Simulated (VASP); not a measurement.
TiNi, 2 atoms in the cell. The structure is cubic, space group Pm-3m (No. 221). Conventional cell: a = 2.988 Å, b = 2.988 Å, c = 2.988 Å, α = 90.00°, β = 90.00°, γ = 90.00°. Ti (site symmetry m-3m) has 8 Ni at 2.59 Å and 6 Ti at 2.99 Å within 3.4 Å. Within 3.4 Å of Ni (site symmetry m-3m) lie 8 Ti at 2.59 Å and 6 Ni at 2.99 Å. 

| Item | Value |
| --- | --- |
| Program | VASP 6.6.1 |
| Task | relaxation of cell and atoms |
| Functional | r2SCAN |
| Potentials or basis | VASP PAW PBE potentials, release 64 (Ti_sv, Ni) |
| Cutoff | 660 eV |
| k mesh | 8 × 8 × 8 |
| Occupations | methfessel-paxton, width 0.1 eV |
| Spin | collinear spin, ferromagnetic start |
| Starting moments | [0.0, 1.5] μB |
| Dipole correction | no |
| Further INCAR settings | ALGO = Normal; EDIFF = 1e-07; IBRION = 2; EDIFFG = -0.03; NSW = 80; ISIF = 3 |

Potentials or basis: VASP PAW PBE potentials, release 64 (Ti_sv, Ni).

Launch:

```bash
$ cat potpaw_PBE.64/Ti_sv/POTCAR potpaw_PBE.64/Ni/POTCAR > POTCAR
$ cp INCAR.step1 INCAR
$ mpirun -np 1 vasp_std > vasp.out
$ cp INCAR.step2 INCAR
$ mpirun -np 1 vasp_std > vasp.out
```

Hardware: 1 thread of Oxide Virtual Turin-like Processor, with other jobs on the host.

Task: How long does it take, and how much memory?

Result: Wall time 19 min on 1 thread of Oxide Virtual Turin-like Processor, with other jobs on the host, peak memory 0.18 GiB. Counts: k points 35, ion steps 3.
